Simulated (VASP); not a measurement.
Write the native input for VASP 6.6.1 that does the following.

```yaml
Task: relaxation of cell and atoms
Functional: PBE
Potentials_or_basis: VASP PAW PBE potentials, release 64 (V_sv, N)
Cutoff: 600 eV
k_mesh: 8 × 8 × 8
Occupations: gaussian, width 0.1 eV
Spin: no spin polarisation
Dipole_correction: no
Further_INCAR_settings: ALGO = Normal; EDIFF = 1e-07; IBRION = 2; EDIFFG = -0.05; NSW = 100; ISIF = 3
```

The structure of VN lies in POSCAR:

```
VN
1.0
    0.0000000000      2.0920707581      2.0920707581
    2.0920707581      0.0000000000      2.0920707581
    2.0920707581      2.0920707581      0.0000000000
V N
1 1
Direct
    0.5000000000      0.5000000000      0.5000000000
    0.0000000000      0.0000000000      0.0000000000
```

These files were run (other wordings do the same):

INCAR

```
SYSTEM = VN
  PREC = Accurate
  ENCUT = 600
  EDIFF = 1E-7
  ISMEAR = 0
  SIGMA = 0.1
  LREAL = .False.
  LASPH = .True.
  NELM = 120
  ALGO = Normal
  ISIF = 3
  LWAVE = .False.
  LCHARG = .False.
  GGA = PE
  IBRION = 2
  NSW = 100
  EDIFFG = -0.05
  GGA_COMPAT = .False.
  NELMIN = 4
```

KPOINTS

```
Automatic mesh
0
Gamma
  8 8 8
  0 0 0
```

Potentials or basis: VASP PAW PBE potentials, release 64 (V_sv, N).

Command:

```console
$ cat potpaw_PBE.64/V_sv/POTCAR potpaw_PBE.64/N/POTCAR > POTCAR
$ mpirun -np 1 vasp_std > vasp.out
```

It gave:

```yaml
Relaxed_volume: 8.74 Å³/atom
Relaxed_cell: a = 2.913 Å, b = 2.913 Å, c = 2.913 Å, α = 60.00°, β = 60.00°, γ = 60.00°
Space_group_after_relaxing_to_0.05_Å: Fm-3m (No. 225)
Energy_gained_by_relaxing: 18.2 meV/atom
Ionic_steps: 3
Pressure_after_relaxing: -0.2 GPa
```

Caveat: the run has no spin polarisation.

Run time: 9.6 s on 1 thread of Intel(R) Xeon(R) 6975P-C (Granite Rapids) (shared host), peak memory 0.14 GiB.
